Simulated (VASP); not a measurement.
Here is a VASP 6.6.1 calculation.

Contents of INCAR:

```
SYSTEM = PdF
  ALGO = Normal
  EDIFF = 1E-6
  ENCUT = 600
  GGA = PS
  GGA_COMPAT = .FALSE.
  ISIF = 2
  ISMEAR = -1
  LASPH = .TRUE.
  LCHARG = .FALSE.
  LREAL = .FALSE.
  LWAVE = .FALSE.
  NBANDS = 16
  NELM = 120
  PREC = Accurate
  SIGMA = 0.05
```

File KPOINTS:

```
k-points
0
G
  14 14 14
  0 0 0
```

File POSCAR:

```
PdF
1.0
    2.2939733191      0.0000000000      0.0000000000
    0.0000000000      2.2939733191      0.0000000000
    0.0000000000      0.0000000000      2.2939733191
Pd F
1 1
Direct
    0.0000000000      0.0000000000      0.0000000000
    0.5000000000      0.5000000000      0.5000000000
```

Potentials or basis: VASP PAW PBE potentials, release 64 (Pd, F).

Run with:

```sh
$ cat potpaw_PBE.64/Pd/POTCAR potpaw_PBE.64/F/POTCAR > POTCAR
$ mpirun -np 1 vasp_std > vasp.out
```

**Question.** Predict the band gap on the k mesh.

**Answer.** Zero (an odd number of electrons rules out a gap without spin polarisation).

**Question.** What does it give for the pressure?

**Answer.** 512.4 GPa.

Caveat: the cell stands under pressure; the PAW data sets were made with another functional, which shifts forces and pressure a little; an odd number of electrons without spin polarisation forces a metal; a magnetic or distorted state may lie lower.

Run time: the PBEsol single point behind this (2 atoms in its input) took 24 s on one MPI rank of Intel Xeon 8481C. The host was shared with other jobs, which can slow a run.
